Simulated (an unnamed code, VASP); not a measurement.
# Ta2N in VASP and in the unnamed code

File INCAR:

```
PREC = Accurate ; ENCUT = 520
EDIFF = 1E-7 ; ISMEAR = 0
SIGMA = 0.15 ; LREAL = False
LASPH = True ; NELM = 60
ALGO = Normal ; ISIF = 2
LWAVE = False ; LCHARG = False
NBANDS = 20
```

KPOINTS

```
regular mesh
0
Gamma
  18 18 10
```

The input POSCAR:

```
Ta2N
1.0
    3.0614545827      0.0000000000      0.0000000000
   -1.5307272914      2.6512974411      0.0000000000
    0.0000000000      0.0000000000      4.9160837688
Ta N
2 1
Direct
    0.6666666667      0.3333333333      0.7466885012
    0.3333333333      0.6666666667      0.2533114988
    0.0000000000      0.0000000000      0.0000000000
```

Input for the unnamed code:

```yaml
crystal:
  lattice:
    - [3.0614545827, 0.0, 0.0]
    - [-1.5307272914, 2.6512974411, 0.0]
    - [0.0, 0.0, 4.9160837688]
  atoms:
    - { symbol: Ta, position: [0.6666666667, 0.3333333333, 0.7466885012] }
    - { symbol: Ta, position: [0.3333333333, 0.6666666667, 0.2533114988] }
    - { symbol: "N", position: [0.0, 0.0, 0.0] }
basis:
  ecutwfc: 520.0
kpoints:
  mp_grid: { grid: [18, 18, 10] }
hamiltonian:
  xc: lda
  pseudopotentials: { kind: paw, paw: { folder: soft_1 } }
scf:
  occupations: { method: gaussian, width: 0.15 }
output:
  forces: true
  stress: true
  eigenvalues: true
```

Alike in both runs: task single point; functional LDA; k mesh 18 × 18 × 10; occupations gaussian, width 0.15 eV; no spin polarisation.

```csv
,VASP,unnamed code
version,VASP 6.6.1,unnamed code
potentials or method,"VASP PAW LDA potentials, release 64 (Ta_pv, N), cutoff 520 eV","scalar-relativistic, plane waves, PAW"
valence electrons in the cell,27,31
```

VASP gave:

```
gap on the k mesh at the Fermi level (eV)                     : none
pressure (GPa)                                                : -6.4
traceless stress, the component that is largest in VASP (GPa) : -3.75
rms of the force components (eV/Å)                            : 0.035
```

Problem. Which values does the unnamed code return?

Solution. gap on the k mesh at the Fermi level (eV): none; pressure (GPa): -7.8; traceless stress, the component that is largest in VASP (GPa): -3.65; rms of the force components (eV/Å): 0.013.

LDA's correlation is that of Perdew and Zunger in VASP and of Perdew and Wang (1992) in the unnamed code. Atom by atom the forces differ by 0.022 eV/Å (rms over components). A gap of «none» marks a metal or a gap that the smearing closes. VASP's potentials hold 27 valence electrons a cell and the unnamed code's 31, so a difference there can come from the potentials and not from the codes.

Spin-orbit coupling is off throughout.

How long it took:

- unnamed code: 19 s of wall time on 2 threads of an Arm Neoverse N1, started by `dft run input.yaml --threads 2 --pin off --max-ram 4096MiB --backend cpu --events-out ev --progress --plain --runs-dir out`.

Each time is that of a single run on a host shared with other jobs, which can slow it. A run may also have computed things that aren't shown. The unnamed code was a development build.
